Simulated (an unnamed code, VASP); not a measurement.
**Si: VASP beside the unnamed code**

```
Si
1.0
     3.64600    0.00000    0.00000
    -1.82300    3.15753    0.00000
     0.00000    0.00000   28.00000
Si
2
Cartesian
  0.0000 2.1050 14.1430
  1.8230 1.0525 13.8570
```

Alike in both runs: task single point; functional LDA; k mesh 15 × 15 × 1; occupations gaussian, width 0.1 eV; no spin polarisation.

```csv
,VASP,unnamed code
version,VASP 6.6.1,unnamed code
potentials or method,"VASP PAW LDA potentials, release 64 (Si), cutoff 520 eV","scalar-relativistic, plane waves, PAW"
valence electrons in the cell,8,8
```

VASP gave:

```
gap on the k mesh at the Fermi level (eV)  : none
rms of the force components (eV/Å)         : 0.334
work function, face that differs most (eV) : 4.67
```

**Question.** What did the unnamed code give for the same quantities?

**Answer.** gap on the k mesh at the Fermi level (eV): none; rms of the force components (eV/Å): 0.334; work function, face that differs most (eV): 4.66.

LDA's correlation is that of Perdew and Zunger in VASP and of Perdew and Wang (1992) in the unnamed code. Atom by atom the forces differ by 0.000 eV/Å (rms over components). A gap of «none» marks a metal or a gap that the smearing closes.

Time and hardware:

- unnamed code: 5.2 s of wall time on 1 thread of an Arm Neoverse V1, started by `dft run input.yaml --threads 1 --pin off --max-ram 3072MiB --backend cpu --events-out ev --progress --plain --runs-dir out`.

Each time is that of a single run on a shared host, so it is rough. A time includes anything else that the run computed. The unnamed code was a development build. These times show the scale of the cost.
